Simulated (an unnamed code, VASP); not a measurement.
## Si2Mo in VASP and in the unnamed code

File INCAR:

```
SYSTEM = Si2Mo
ALGO = Fast
EDIFF = 1E-6
ENCUT = 520
GGA = PE
ISIF = 2
ISMEAR = 0
LASPH = .TRUE.
LCHARG = .FALSE.
LREAL = .FALSE.
LWAVE = .FALSE.
NBANDS = 18
NELM = 60
PREC = Accurate
SIGMA = 0.15
```

KPOINTS

```
k-points
0
G
  20 20 20
  0 0 0
```

Contents of POSCAR:

```
Si2Mo
1.0
   -1.6084236970      1.6084236970      3.9365099589
    1.6084236970     -1.6084236970      3.9365099589
    1.6084236970      1.6084236970     -3.9365099589
Si Mo
2 1
Direct
    0.3460898142      0.3460898142      0.0219813592
    0.6758915450      0.6758915450      0.0219813592
   -0.0064340435     -0.0064340435     -0.0128680870
```

Input for the unnamed code:

```yaml
crystal:
  lattice:
    - [-1.608423697, 1.608423697, 3.9365099589]
    - [1.608423697, -1.608423697, 3.9365099589]
    - [1.608423697, 1.608423697, -3.9365099589]
  atoms:
    - { symbol: Si, position: [0.3460898142, 0.3460898142, 0.0219813592] }
    - { symbol: Si, position: [0.675891545, 0.675891545, 0.0219813592] }
    - { symbol: Mo, position: [-0.0064340435, -0.0064340435, -0.012868087] }
basis:
  ecutwfc: 420
kpoints:
  mp_grid: { grid: [20, 20, 20] }
hamiltonian:
  xc: pbe
scf:
  occupations: { method: gaussian, width: 0.15 }
output:
  forces: true
  stress: true
  eigenvalues: true
```

Change from the starting cell: mode 4 (266.7 1/cm) frozen in, largest displacement +0.050 Å.

Alike in both runs: task single point; functional PBE; k mesh 20 × 20 × 20; occupations gaussian, width 0.15 eV; no spin polarisation.

```csv
,VASP,unnamed code
version,VASP 6.6.1,unnamed code
potentials or method,"VASP PAW PBE potentials, release 64 (Si, Mo_sv)","scalar-relativistic, plane waves, PAW"
plane-wave cutoff (eV),520,420
valence electrons in the cell,22,22
```

|  | VASP | unnamed code | unnamed code less VASP |
| --- | --- | --- | --- |
| gap on the k mesh at the Fermi level (eV) | none | none | - |
| pressure (GPa) | 0.6 | 0.4 | -0.16 |
| traceless stress, the component that is largest in VASP (GPa) | 0.57 | 0.56 | -0.003 |
| rms of the force components (eV/Å) | 0.307 | 0.306 | -0.0015 |

Atom by atom the forces differ by 0.002 eV/Å (rms over components). A gap of «none» marks a metal or a gap that the smearing closes. The functional is the same, so the differences come from potentials, cutoffs and numerics.

How long it took:

|  | VASP | unnamed code |
| --- | --- | --- |
| wall time | not given | 35 s |
| run on | 1 core | 2 threads |
| processor | virtual AMD Turin | Arm Neoverse V1 |
| launch command | `mpirun -np 1 vasp_std > vasp.out` | `dft run input.yaml --threads 2 --pin off --max-ram 5120MiB --backend cpu --events-out ev --progress --plain --runs-dir out` |

Each time is that of a single run on a shared host, so it is rough. A run may also have computed things that aren't shown. The unnamed code was a development build. These times show the scale of the cost.
